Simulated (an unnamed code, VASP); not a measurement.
Two plane-wave programs on TaTi4

```xyz
5
Lattice="4.1655 0.0000 0.0000 0.0000 4.1655 0.0000 0.0000 0.0000 4.1655" Properties=species:S:1:pos:R:3 pbc="T T T"
Ti    2.0828    0.0000    0.0000
Ti    0.0000    2.0828    0.0000
Ti    0.0000    0.0000    2.0828
Ti    2.0828    2.0828    2.0828
Ta    0.0000    0.0000    0.0000
```

Alike in both runs: task relaxation of cell and atoms; functional PBE; k mesh 4 × 4 × 4; occupations gaussian, width 0.2 eV; no spin polarisation.

|  | VASP | unnamed code |
| --- | --- | --- |
| version | VASP 6.6.1 | unnamed code |
| potentials or method | VASP PAW PBE potentials, release 64 (Ti_sv, Ta_pv) | scalar-relativistic, plane waves, PAW |
| plane-wave cutoff (eV) | 500 | 420 |
| valence electrons in the cell | 59 | 61 |

|  | VASP | unnamed code | unnamed code less VASP |
| --- | --- | --- | --- |
| gap on the k mesh at the Fermi level, each at its own relaxed structure (eV) | none | none | - |
| relaxed volume (Å³/atom) | 21.47 | 21.44 | -0.030 |
| relaxed length of the cell vector where the two differ most in proportion (Å) | 4.753 | 4.750 | -0.0022 |

A gap of «none» marks a metal or a gap that the smearing closes. VASP's potentials hold 59 valence electrons a cell and the unnamed code's 61, so a difference there can come from the potentials and not from the codes.

The k mesh is coarse, so the values compare programs but aren't converged. Neither program's run includes spin-orbit coupling. Noted on VASP's run: the volume moved by over 15 %.

How long it took:

|  | VASP | unnamed code |
| --- | --- | --- |
| wall time | not given | 20 s |
| run on | 1 core | 1 thread |
| processor | Intel Xeon 8481C | Intel Xeon at 2.7 GHz |
| launch command | `mpirun -np 1 vasp_std > vasp.out` | `dft run input.yaml --threads 1 --pin off --max-ram 2560MiB --backend cpu --events-out ev --progress --plain --runs-dir out` |

Each time is that of a single run on a shared host, so it is rough. The unnamed code's time covers its whole relaxation, of 8 steps. The unnamed code was a development build. These times show the scale of the cost.
